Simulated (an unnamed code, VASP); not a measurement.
# Li2TaO2: VASP beside the unnamed code

The input INCAR:

```
SYSTEM = Li2TaO2
PREC = Accurate
ENCUT = 600
EDIFF = 1E-7
ISMEAR = 0
SIGMA = 0.1
LREAL = .FALSE.
LASPH = .TRUE.
NELM = 100
ALGO = Normal
ISIF = 3
LWAVE = .FALSE.
LCHARG = .FALSE.
GGA = PE
IBRION = 2
NSW = 90
EDIFFG = -0.04
```

The input KPOINTS:

```
Automatic mesh
0
G
  6 6 6
  0 0 0
```

Contents of POSCAR:

```
Li2TaO2
1.0
    4.3188874000      0.0000000000      0.0000000000
   -2.1594437000      3.7402662000      0.0000000000
    0.0000000000      0.0000000000      3.6516839000
Li Ta O
2 1 2
Direct
    0.3333333300      0.6666666700      0.5000000000
    0.6666666700      0.3333333300      0.5000000000
    0.0000000000      0.0000000000      0.0000000000
    0.3333333300      0.6666666700      0.0000000000
    0.6666666700      0.3333333300      0.0000000000
```

Input for the unnamed code:

```yaml
crystal:
  lattice:
    - [4.3188874, 0.0, 0.0]
    - [-2.1594437, 3.7402662, 0.0]
    - [0.0, 0.0, 3.6516839]
  atoms:
    - { symbol: Li, position: [0.33333333, 0.66666667, 0.5] }
    - { symbol: Li, position: [0.66666667, 0.33333333, 0.5] }
    - { symbol: Ta, position: [0.0, 0.0, 0.0] }
    - { symbol: O, position: [0.33333333, 0.66666667, 0.0] }
    - { symbol: O, position: [0.66666667, 0.33333333, 0.0] }
basis:
  ecutwfc: 420
kpoints:
  mp_grid: { grid: [6, 6, 6] }
hamiltonian:
  xc: pbe
scf:
  occupations: { method: gaussian, width: 0.1 }
  lower_state_search: "off"
output:
  forces: true
  stress: true
  eigenvalues: true
relax:
  adjacent_minimum: "off"
  f_tol: 0.04
  max_steps: 70
  cell: { stress_tol: 0.4 }
```

Alike in both runs: task relaxation of cell and atoms; functional PBE; k mesh 6 × 6 × 6; occupations gaussian, width 0.1 eV; no spin polarisation.

```csv
,VASP,unnamed code
version,VASP 6.6.1,unnamed code
potentials or method,"VASP PAW PBE potentials, release 64 (Li_sv, Ta_pv, O), cutoff 600 eV","scalar-relativistic, plane waves, PAW"
valence electrons in the cell,29,31
```

|  | VASP | unnamed code | unnamed code less VASP |
| --- | --- | --- | --- |
| gap on the k mesh at the Fermi level, each at its own relaxed structure (eV) | none | none | - |
| relaxed volume (Å³/atom) | 9.75 | 9.75 | -0.001 |
| relaxed cell length with the largest relative difference (Å) | 3.666 | 3.664 | -0.0012 |

A gap of «none» marks a metal or a gap that the smearing closes. VASP's potentials hold 29 valence electrons a cell and the unnamed code's 31, so a difference there can come from the potentials and not from the codes.

Spin-orbit coupling is off throughout. Noted on VASP's run: the cutoff is short for stress, so the pressure is rough; the volume moved by over 15 %.

Run times:

- unnamed code: 15 s of wall time on 1 thread of an Arm Neoverse V2, started by `dft run input.yaml --threads 1 --pin off --max-ram 2560MiB --backend cpu --events-out ev --progress --plain --runs-dir out`.

Each run was timed once on a host shared with other jobs, which can slow it. The unnamed code's time covers its whole relaxation, of 8 steps. The unnamed code was a development build. These times show the scale of the cost.
